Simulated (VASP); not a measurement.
# Si16C15 (a cell with a defect) in VASP: a series of runs

Runs on Si16C15 (a cell with a defect). Level: LDA. Tasks: single point.

Everything below comes from runs of VASP 6.6.1. Logs are shortened: lines on timing, memory, paths and dates and some standing lists are left out, and cuts for length are marked.

## Step 1: The cell of the first run

The cell holds a defect, 31 atoms: a = 6.188 Å, b = 6.188 Å, c = 10.129 Å, α = 90.00°, β = 90.00°, γ = 120.00°.

## Step 2: Single point, LDA

File INCAR:

```
  PREC = Accurate
  ENCUT = 520
  EDIFF = 1E-6
  ISMEAR = -1
  SIGMA = 0.01
  LREAL = Auto
  LASPH = True
  NELM = 120
  ALGO = Normal
  ISIF = 2
  LWAVE = False
  LCHARG = False
  GGA = CA
  NBANDS = 83
  GGA_COMPAT = False
```

File KPOINTS:

```
Automatic mesh
0
Gamma
  1 1 1
  0.25 0.25 0.25
```

File POSCAR:

```
Si16C15
1.0
    6.1879230300      0.0000000600      0.0000000000
   -3.0939615600      5.3588985100      0.0000000000
    0.0000000000      0.0000000000     10.1287833600
Si C
16 15
Direct
    0.3599572200      0.2061842200      0.9228007400
    0.1605534900      0.3245461700      0.4380671200
    0.0031006500     -0.0247364800      0.6827733800
    0.0036656400      0.0064259600      0.1829049100
    0.3370674100      0.6770839400      0.9380028700
    0.1584499300      0.8256287600      0.4334435900
   -0.0055412500      0.4873915300      0.6860881300
   -0.0017165600      0.5009625900      0.1862929900
    0.8386871400      0.1724917600      0.9324783300
    0.6606045100      0.3259911400      0.4378633100
    0.4795888400     -0.0279875800      0.6820769400
    0.4981306100      0.0065291600      0.1834972600
    0.8452512800      0.6778913200      0.9362115600
    0.6584310300      0.8222835200      0.4381919800
    0.4994474900      0.4826400900      0.7050739300
    0.5008842400      0.5064633700      0.1870967800
    0.8340833400      0.6554316200      0.7511016900
    0.1662714600      0.3369588800      0.2498213000
   -0.0093142100     -0.0123011200      0.4969371800
    0.0162381200      0.0169464600     -0.0084351100
    0.3261887800      0.6501565500      0.7517538600
    0.1638521300      0.8358660400      0.2462335500
   -0.0044064700      0.4925581400      0.4992285900
    0.0033031000      0.5053603200      0.0000161600
    0.8267299100      0.1536058800      0.7460241400
    0.6638964500      0.3374056400      0.2498447900
    0.4911698700     -0.0109045700      0.4975485700
    0.5045094000      0.0162960400     -0.0068448800
    0.6637605700      0.8387381500      0.2477388100
    0.4900811500      0.4813758000      0.5083563000
    0.5132856500      0.5232833600      0.0030776600
```

Potentials or basis: VASP PAW LDA potentials, release 64 (Si, C).

Started as:

```
cat potpaw_LDA.64/Si/POTCAR potpaw_LDA.64/C/POTCAR > POTCAR
mpirun -np 1 vasp_std > vasp.out
```

OUTCAR:

```text
PREC = Accurate
   ENCUT = 520
   EDIFF = 1E-6
   ISMEAR = -1
   LREAL = Auto
   LASPH = True
   NELM = 120
   ISIF = 2
   GGA = CA

 ion  position               nearest neighbor table
   1  0.360  0.206  0.923-  31 1.88  28 1.93  20 1.97  15 2.66  13 2.96   5 2.99   9 3.07  11 3.11
                             3 3.11  16 3.12   9 3.13
   2  0.161  0.325  0.438-  23 1.89  19 1.90  30 1.90  18 1.91   7 3.07  14 3.08   6 3.08  10 3.09
                             4 3.10  10 3.10  14 3.11   6 3.11   3 3.11  16 3.13   8 3.13
   3  0.003  0.975  0.683-  17 1.85  19 1.89  25 2.01  11 2.96   7 2.99   6 3.01  13 3.02  15 3.09
                            14 3.09   2 3.11   1 3.11  15 3.11
   4  0.004  0.006  0.183-  22 1.89  18 1.90  29 1.94  20 1.94  13 3.06  12 3.06   8 3.08  16 3.09
                             9 3.10   2 3.10  16 3.10   6 3.11   8 3.11  12 3.13
   5  0.337  0.677  0.938-  31 1.89  21 1.89  24 1.90  28 1.90   1 2.99  11 3.04  15 3.04  13 3.05
                            12 3.05   9 3.09  16 3.09   8 3.10   9 3.10  13 3.14   7 3.15
   6  0.158  0.826  0.433-  19 1.88  22 1.90  27 1.90  23 1.91   3 3.01   8 3.05  11 3.05   2 3.08
                            14 3.08  10 3.09  10 3.10  14 3.10   2 3.11   4 3.11  12 3.12   7 3.14
   7  0.994  0.487  0.686-  17 1.88  25 1.89  23 1.89  21 1.90   3 2.99  11 3.00   9 3.01  15 3.05
                             2 3.07  10 3.09  13 3.12   6 3.14  15 3.15   5 3.15
   8  0.998  0.501  0.186-  24 1.89  18 1.89  22 1.89  26 1.90   6 3.05   4 3.08  12 3.08  13 3.09
                            16 3.09  16 3.10   5 3.10  12 3.11   4 3.11   9 3.12  10 3.13   2 3.13
   9  0.839  0.172  0.932-  20 1.88  25 1.89  28 1.89  24 1.91   7 3.01   1 3.07  13 3.08   5 3.09
                             4 3.10   5 3.10  13 3.11   8 3.12   1 3.13  12 3.13
  10  0.661  0.326  0.438-  30 1.89  23 1.90  27 1.90  26 1.91  14 3.08   7 3.09   6 3.09   2 3.09
                            12 3.09   2 3.10   6 3.10  14 3.11  11 3.12   8 3.13  16 3.13
  11  0.480  0.972  0.682-  21 1.86  27 1.87  25 1.97   3 2.96   7 3.00  14 3.03   5 3.04   6 3.05
                            15 3.10  15 3.11   1 3.11  10 3.12
  12  0.498  0.007  0.183-  26 1.90  22 1.90  29 1.90  28 1.93   5 3.05   4 3.06   8 3.08  16 3.09
                            10 3.09  16 3.10   8 3.11   6 3.12   4 3.13   9 3.13
  13  0.845  0.678  0.936-  17 1.88  24 1.89  20 1.90  31 1.90   1 2.96  15 2.99   3 3.02   5 3.05
                             4 3.06   9 3.08   8 3.09   9 3.11   7 3.12  16 3.14   5 3.14
  14  0.658  0.822  0.438-  19 1.88  27 1.89  29 1.93  30 1.96  11 3.03  16 3.05  10 3.08   2 3.08
                             6 3.08   3 3.09   6 3.10   2 3.11  10 3.11
  15  0.499  0.483  0.705-  17 1.85  21 1.89  30 1.99   1 2.66  13 2.99   5 3.04   7 3.05   3 3.09
                            11 3.10  11 3.11   3 3.11   7 3.15
  16  0.501  0.506  0.187-  31 1.87  29 1.88  26 1.89  18 1.90  14 3.05  12 3.09   4 3.09   8 3.09
                             5 3.09   8 3.10   4 3.10  12 3.10   1 3.12  10 3.13   2 3.13  13 3.14
  17  0.834  0.655  0.751-   3 1.85  15 1.85  13 1.88   7 1.88
  18  0.166  0.337  0.250-   8 1.89   4 1.90  16 1.90   2 1.91
  19  0.991  0.988  0.497-  14 1.88   6 1.88   3 1.89   2 1.90
  20  0.016  0.017  0.992-   9 1.88  13 1.90   4 1.94   1 1.97
  21  0.326  0.650  0.752-  11 1.86  15 1.89   5 1.89   7 1.90
  22  0.164  0.836  0.246-   4 1.89   8 1.89   6 1.90  12 1.90
  23  0.996  0.493  0.499-   2 1.89   7 1.89  10 1.90   6 1.91
  24  0.003  0.505  0.000-  13 1.89   8 1.89   5 1.90   9 1.91
  25  0.827  0.154  0.746-   7 1.89   9 1.89  11 1.97   3 2.01
  26  0.664  0.337  0.250-  16 1.89  12 1.90   8 1.90  10 1.91
  27  0.491  0.989  0.498-  11 1.87  14 1.89   6 1.90  10 1.90
  28  0.505  0.016  0.993-   9 1.89   5 1.90  12 1.93   1 1.93
  29  0.664  0.839  0.248-  16 1.88  12 1.90  14 1.93   4 1.94
  30  0.490  0.481  0.508-  10 1.89   2 1.90  14 1.96  15 1.99
  31  0.513  0.523  0.003-  16 1.87   1 1.88   5 1.89  13 1.90

  LATTYP: Found a hexagonal cell.
 ALAT       =     6.1879230300
 C/A-ratio  =     1.6368631786

  Lattice vectors:

 A1 = (   6.1879230300,   0.0000000600,   0.0000000000)
 A2 = (  -3.0939615600,   5.3588985100,   0.0000000000)
 A3 = (   0.0000000000,   0.0000000000,  10.1287833600)

Analysis of symmetry for initial positions (statically):
=====================================================================
 Subroutine PRICEL returns:
 Original cell was already a primitive cell.

 Routine SETGRP: Setting up the symmetry group for a
 hexagonal supercell.

 Subroutine GETGRP returns: Found  1 space group operations
 (whereof  1 operations were pure point group operations)
 out of a pool of 24 trial point group operations.

The static configuration has the point symmetry C_1 .

Analysis of symmetry for dynamics (positions and initial velocities):
=====================================================================
 Subroutine PRICEL returns:
 Original cell was already a primitive cell.

 Routine SETGRP: Setting up the symmetry group for a
 hexagonal supercell.

[... 99 lines left out ...]
 Generating k-lattice:

  Cartesian coordinates                     Fractional coordinates (reciprocal lattice)
     0.161605112  0.093302757  0.000000000     1.000000000  0.000000000  0.000000000
    -0.000000002  0.186605511  0.000000000     0.000000000  1.000000000  0.000000000
     0.000000000  0.000000000  0.098728541     0.000000000  0.000000000  1.000000000

  Length of vectors
     0.186605511  0.186605511  0.098728541

  Shift w.r.t. Gamma in fractional coordinates (k-lattice)
     0.250000000  0.250000000  0.250000000

 Subroutine IBZKPT returns following result:
 ===========================================

 Found      6 irreducible k-points:

 Following reciprocal coordinates:
            Coordinates               Weight
  0.250000  0.250000  0.250000      2.000000
 -0.250000  0.500000  0.250000      2.000000
  0.500000  0.250000  0.250000      2.000000
 -0.250000 -0.250000  0.250000      2.000000
  0.250000  0.500000  0.250000      2.000000
  0.500000 -0.250000  0.250000      2.000000
   k-points           NKPTS =      6   k-points in BZ     NKDIM =      6   number of bands    NBANDS=     83
   number of dos      NEDOS =    301   number of ions     NIONS =     31
   total plane-waves  NPLWV = 184320
   dimension x,y,z NGX =    48 NGY =   48 NGZ =   80
   dimension x,y,z NGXF=    96 NGYF=   96 NGZF=  160
   ions per type =              16  15
   NGX,Y,Z   is equivalent  to a cutoff of  12.90, 12.90, 13.13 a.u.
   NGXF,Y,Z  is equivalent  to a cutoff of  25.79, 25.79, 26.26 a.u.
 SYSTEM =  unknown system
   PREC   = accura    normal or accurate (medium, high low for compatibility)
   ISTART =      0    job   : 0-new  1-cont  2-samecut
   ICHARG =      2    charge: 1-file 2-atom 10-const
   ISPIN  =      1    spin polarized calculation?
   LNONCOLLINEAR =      F non collinear calculations
   LSORBIT =      F    spin-orbit coupling
   LASPH  =      T    aspherical Exc in radial PAW
   ENCUT  =  520.0 eV  38.22 Ry    6.18 a.u.  11.51 11.51 18.83*2*pi/ulx,y,z
   NELM   =    120;   NELMIN=  2; NELMDL= -5     # of ELM steps
   EDIFF  = 0.1E-05   stopping-criterion for ELM
   LREAL  =      T    real-space projection
   EDIFFG = 0.1E-04   stopping-criterion for IOM
   NSW    =      0    number of steps for IOM
[... 5 lines left out ...]
   TEBEG  =    0.0;   TEEND  =   0.0 temperature during run
   PSTRESS=    0.0 pullay stress
   NELECT =     124.0000    total number of electrons
   NUPDOWN=      -1.0000    fix difference up-down
   EMIN   =  10.00;   EMAX   =-10.00  energy-range for DOS
   EFERMI =   0.00;   METHOD = LEGACY
   ISMEAR =    -1;   SIGMA  =   0.01  broadening in eV -4-tet -1-fermi 0-gaus
   EFERMI_NEDOS =   21; number of points for ismear=-14 and -15
   IALGO  =     38    algorithm
   IMIX   =      4    mixing-type and parameters
     AMIX     =   0.40;   BMIX     =  1.00
     AMIX_MAG =   1.60;   BMIX_MAG =  1.00
  volume/ion in A,a.u.               =      10.83        73.12
  Fermi-wavevector in a.u.,A,eV,Ry     =   1.174418  2.219329 18.765950  1.379258
  Thomas-Fermi vector in A             =   2.310816
   LORBIT       =      0    0 simple, 1 ext, 2 COOP (PROOUT), +10 PAW based schemes
   GGA     = CA    functional components
   LHFCALC =     F    Hartree Fock is set to
   AEXX    =    0.0000 exact exchange contribution
   IVDW    =     0    specifies the selected vdW correction
   LEPSILON=     F    determine dielectric tensor
   LRPA    =     F    only Hartree local field effects (RPA)
 non-spin polarized calculation
  energy-cutoff  :      520.00
  volume of cell :      335.88
 maximum number of plane-waves:      9024
 NGX is ok and might be reduce to    48

 number of electron     124.0000001 magnetization

 Free energy of the ion-electron system (eV)
  ---------------------------------------------------
  ext. energy  EPLUGINS =         0.00000000
  ---------------------------------------------------
  free energy    TOTEN  =      -256.51390582 eV

  energy without entropy =     -256.51380925  energy(sigma->0) =     -256.51385753

 E-fermi :   8.9972     XC(G=0): -11.4075

 val. band max:        8.9350743751   @ k =   0.5000   0.2500   0.2500
 cond. band min:       9.0592494143   @ k =   0.5000   0.2500   0.2500
 fundamental gap:      0.1241750392
 Fermi energy:         8.9971636349

 k-point     1 :       0.2500    0.2500    0.2500
  band No.  band energies     occupation
      1      -6.5898      2.00000
      2      -6.0032      2.00000
      3      -5.6027      2.00000
      4      -5.5348      2.00000
      5      -5.0688      2.00000
      6      -4.9956      2.00000
[... 451 lines left out ...]
     73      13.0480      0.00000
     74      13.1183      0.00000
 [bands above 74 left out]

------------------------ aborting loop because EDIFF is reached ----------------------------------------

  FORCE on cell =-STRESS in cart. coord.  units (eV):
  Direction    XX          YY          ZZ          XY          YZ          ZX
  --------------------------------------------------------------------------------------
  -------------------------------------------------------------------------------------
  Total      -22.8646772    -15.2442968    -15.7710545     -0.2323387      8.6649342      0.4964182
  in kB     -109.0681476    -72.7177209    -75.2304386     -1.1082927     41.3331143      2.3679939
  external PRESSURE =     -85.6721024 kB  Pullay stress =       0.0000000 kB

 VOLUME and BASIS-vectors are now :
 -----------------------------------------------------------------------------
  energy-cutoff  :      520.00
  volume of cell :      335.88
      direct lattice vectors                 reciprocal lattice vectors
     6.187923030  0.000000060  0.000000000     0.161605112  0.093302757  0.000000000
    -3.093961560  5.358898510  0.000000000    -0.000000002  0.186605511  0.000000000
     0.000000000  0.000000000 10.128783360     0.000000000  0.000000000  0.098728541

 POSITION                                       TOTAL-FORCE (eV/Angst)
 -----------------------------------------------------------------------------------
      1.58946      1.10492      9.34685        -0.343371     -0.251006      0.253697
     -0.01064      1.73921      4.43709         0.093873     -0.004753      0.035322
     -2.99824      5.22634      6.91566        -0.513348      0.395631     -0.028243
      0.00280      0.03444      1.85260        -0.122102      0.026074     -0.052259
     -0.00912      3.62842      9.50083        -0.144690      0.072318     -0.154648
     -1.57399      4.42446      4.39026         0.216384     -0.050629     -0.044622
[... 23 lines left out ...]
      1.54323      2.57964      5.14903        -0.056645      0.101128      0.003706
      1.55715      2.80422      0.03117         0.102735     -0.039372     -0.103179
 -----------------------------------------------------------------------------------
    total drift:                                0.030618     -0.015164     -0.001678

  FREE ENERGIE OF THE ION-ELECTRON SYSTEM (eV)
  ---------------------------------------------------
  free  energy   TOTEN  =      -256.5139058190 eV

  energy  without entropy=     -256.5138092468  energy(sigma->0) =     -256.51385753
```

Run time: 3.9 min. Hardware: 1 thread of Intel Xeon 8481C, shared host; peak memory 0.38 GiB.

Results:

- Free energy: -256.5139 eV
- Pressure: -8.6 GPa
- Largest force: 0.649 eV/Å
- Band gap on the k mesh: 0.12 eV

Forces in eV/Å, atoms in the order of the input:
```
Si  -0.343 -0.251  0.254
Si   0.094 -0.005  0.035
Si  -0.513  0.396 -0.028
Si  -0.122  0.026 -0.052
Si  -0.145  0.072 -0.155
Si   0.216 -0.051 -0.045
Si   0.289 -0.282  0.006
Si  -0.093  0.077 -0.022
Si  -0.073  0.009 -0.126
Si   0.091 -0.109  0.017
Si   0.234  0.156  0.226
Si  -0.141  0.063 -0.008
Si  -0.032  0.167  0.204
Si  -0.068 -0.106  0.026
Si  -0.536  0.143 -0.332
Si  -0.055 -0.006  0.067
C    0.025 -0.065  0.138
C    0.148 -0.082 -0.028
C    0.085  0.108  0.040
C    0.111 -0.032  0.074
C   -0.031  0.061  0.040
C    0.164 -0.083 -0.002
C   -0.131  0.052  0.020
C    0.092 -0.032  0.014
C    0.108 -0.099 -0.158
C    0.161 -0.093 -0.001
C    0.003  0.025 -0.136
C    0.082 -0.096  0.012
C    0.335 -0.025  0.019
C   -0.057  0.101  0.004
C    0.103 -0.039 -0.103
```

Stress tensor (GPa, compression positive):
```
-10.91  -0.11   0.24
 -0.11  -7.27   4.13
  0.24   4.13  -7.52
```

Caveat: the k points lie up to 0.59 Å⁻¹ apart.

[end of part 1 of 2]
